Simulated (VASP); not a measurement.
Input of a VASP 6.6.1 run:

The input INCAR:

```
SYSTEM = Si48H21CN
PREC = Accurate
ENCUT = 520
EDIFF = 1E-6
ISMEAR = 0
SIGMA = 0.03
LREAL = Auto
LASPH = .True.
NELM = 120
ALGO = Normal
ISIF = 2
LWAVE = .False.
LCHARG = .False.
GGA = PE
IVDW = 12
NBANDS = 152
GGA_COMPAT = .False.
NELMDL = -8
```

The input KPOINTS:

```
regular mesh
0
Gamma
  1 1 1
  0 0 0
```

File POSCAR:

```
Si48H21CN
1.0
    7.6805940000      7.6805940000      0.0000000000
   -7.6805940000      7.6805940000      0.0000000000
    0.0000000000      0.0000000000     23.4276500000
Si H N C
48 21 1 1
Direct
   -0.3222663508      0.3139393906      0.4096165855
   -0.2123305177     -0.2886565154      0.4341273239
    0.0449708056     -0.0493344004      0.4290934430
    0.3150637828      0.1861939324      0.4093154456
   -0.0652687149     -0.4308287224      0.4076261170
    0.2076566604     -0.2026074416      0.4288651230
    0.4574736017      0.0374955375      0.4394146660
    0.5376529472     -0.5350205987      0.4373568412
   -0.1318641501      0.3787252653      0.3747553852
   -0.1208621364     -0.1334809521      0.3775488792
    0.1266556988      0.1145173147      0.3757907857
    0.3871692736      0.3760964321      0.3772095793
    0.1240657949     -0.3640218452      0.3738948209
    0.3710916109     -0.1144459660      0.3778987222
    0.6104441922      0.1221759671      0.3789985765
    0.6308684589     -0.3823258331      0.3784691166
    0.0002675574      0.2484262285      0.3223062492
   -0.0010760235     -0.2449569005      0.3122382313
    0.2504239906     -0.0040468224      0.3128343218
    0.5000237612      0.2495605809      0.3133056879
    0.2505847855     -0.5012323266      0.3228756619
    0.5002208163     -0.2499475952      0.3258116798
    0.7492788969     -0.0002269356      0.3250216731
    0.7460430144     -0.4953772456      0.3125919586
   -0.1270726587      0.1246777918      0.2641757496
   -0.1245344436     -0.3731581828      0.2573865497
    0.1256797326     -0.1240702217      0.2555310925
    0.3753216223      0.1222292182      0.2577612351
    0.1255407459     -0.6259786027      0.2635635670
    0.3754034519     -0.3738816946      0.2646709764
    0.6251151278     -0.1258912397      0.2650701201
    0.6237662738     -0.6246697196      0.2569409224
   -0.2486870807      0.2483502578      0.2024880857
   -0.2521980722     -0.2476609231      0.2026420063
   -0.0031256697      0.0028072048      0.2023251585
    0.2492935442      0.2504266597      0.2028108666
    0.0019044751     -0.5016599628      0.2028507768
    0.2527816859     -0.2524518937      0.2022230569
    0.5028229587     -0.0032786527      0.2028590149
    0.4973449319     -0.4970487309      0.2025982973
   -0.1249999675      0.3750000325      0.1455079788
   -0.1249999675     -0.1249999675      0.1455079788
    0.1249999675      0.1249999675      0.1455079788
    0.3750000325      0.3750000325      0.1455079788
    0.1249999675     -0.3750000325      0.1455079788
    0.3750000325     -0.1249999675      0.1455079788
    0.6250000325      0.1250000325      0.1455079788
    0.6250000325     -0.3749999675      0.1455079788
   -0.0483719749      0.2983720400      0.1067119835
   -0.2016280251      0.4516279600      0.1067119835
   -0.0483719749     -0.2016279600      0.1067119835
   -0.2016279600     -0.0483719749      0.1067119835
    0.2016279600      0.0483719749      0.1067119835
    0.0483719749      0.2016279600      0.1067119835
    0.4516279600      0.2983719749      0.1067119835
    0.2983719749      0.4516279600      0.1067119835
    0.2016280251     -0.4516279600      0.1067119835
    0.0483719749     -0.2983720400      0.1067119835
    0.4516279600     -0.2016280251      0.1067119835
    0.2983720400     -0.0483719749      0.1067119835
    0.7016279600      0.0483719749      0.1067119835
    0.5483720400      0.2016280251      0.1067119835
    0.7016280251     -0.4516279600      0.1067119835
    0.5483719749     -0.2983720400      0.1067119835
    0.0932819128     -0.2537140357      0.5526339176
    0.3366624378     -0.2545473045      0.5081679127
    0.1112192625     -0.3905286492      0.5120439737
    0.2126942265     -0.3598833632      0.5697568898
    0.0131521729     -0.0109584623      0.4889377296
    0.2469551183     -0.2536393670      0.4962747010
    0.1622790503     -0.3169100593      0.5344492939
```

Potentials or basis: VASP PAW PBE potentials, release 64 (Si, H, N, C).

Command:

```sh
$ cat potpaw_PBE.64/Si/POTCAR potpaw_PBE.64/H/POTCAR potpaw_PBE.64/N/POTCAR potpaw_PBE.64/C/POTCAR > POTCAR
$ mpirun -np 1 vasp_gam > vasp.out
```

Problem. Predict the dispersion energy per atom.

Solution. -0.181 eV.

Problem. Predict the largest force.

Solution. 0.350 eV/Å.

Problem. Predict the band gap on the k mesh.

Solution. 0.69 eV.

Forces on the atoms (eV/Å):
```
Si   0.005  0.001 -0.005
Si  -0.001 -0.002  0.007
Si  -0.005  0.000  0.006
Si  -0.004  0.002 -0.007
Si   0.006 -0.001 -0.007
Si   0.002  0.000  0.005
Si   0.003  0.001 -0.006
Si   0.000  0.002 -0.003
Si   0.001 -0.002  0.001
Si   0.003  0.001 -0.003
Si   0.004  0.001 -0.003
Si   0.000 -0.001 -0.003
Si  -0.004 -0.003  0.000
Si  -0.006  0.000 -0.002
Si  -0.002  0.004  0.001
Si  -0.001 -0.001 -0.005
Si  -0.002  0.002  0.000
Si   0.000  0.000 -0.001
Si   0.002  0.005 -0.001
Si  -0.001 -0.003  0.001
Si  -0.001  0.001  0.000
Si   0.000  0.000 -0.005
Si  -0.001 -0.005 -0.001
Si  -0.005  0.001 -0.004
Si   0.000 -0.001 -0.002
Si  -0.002  0.002 -0.003
Si  -0.001  0.000  0.001
Si  -0.001  0.001 -0.002
Si   0.003  0.001 -0.004
Si   0.000 -0.001 -0.002
Si   0.000 -0.001 -0.003
Si  -0.002  0.001 -0.001
Si  -0.001 -0.002  0.001
Si   0.001 -0.001  0.000
Si   0.000  0.000  0.000
Si  -0.001 -0.001  0.000
Si   0.001  0.000  0.000
Si   0.000  0.001  0.002
Si  -0.002  0.000  0.000
Si   0.001  0.000  0.001
Si   0.242 -0.002 -0.030
Si  -0.309 -0.056 -0.109
Si  -0.292 -0.001 -0.074
Si  -0.259  0.016 -0.019
Si   0.305  0.010 -0.080
Si   0.326  0.029 -0.124
Si   0.267 -0.053 -0.052
Si  -0.274  0.028 -0.069
H   -0.269  0.008  0.009
H    0.255  0.004  0.082
H   -0.260  0.004  0.078
H    0.295 -0.008 -0.017
H   -0.255 -0.028  0.082
H    0.279  0.041 -0.018
H   -0.256  0.016  0.080
H    0.279 -0.042  0.001
H   -0.282 -0.015 -0.008
H    0.257 -0.004  0.085
H   -0.308  0.008 -0.017
H    0.255  0.007  0.080
H   -0.287 -0.002  0.004
H    0.256 -0.013  0.080
H   -0.259 -0.001  0.073
H    0.302  0.011 -0.007
H   -0.028 -0.005  0.012
H   -0.012  0.005  0.000
H    0.011 -0.022 -0.009
H    0.012  0.012  0.027
H    0.005  0.001 -0.009
N    0.019  0.040 -0.018
C   -0.006  0.010  0.009
```

Caveat: the k points lie up to 0.58 Å⁻¹ apart; there is no dipole correction, which matters where the two faces differ.

Timing: the PBE+D3(BJ) single point behind this (71 atoms in its input) needed 24 min of wall time on one MPI rank of virtual AMD Turin. The host was shared, so the time is rough.
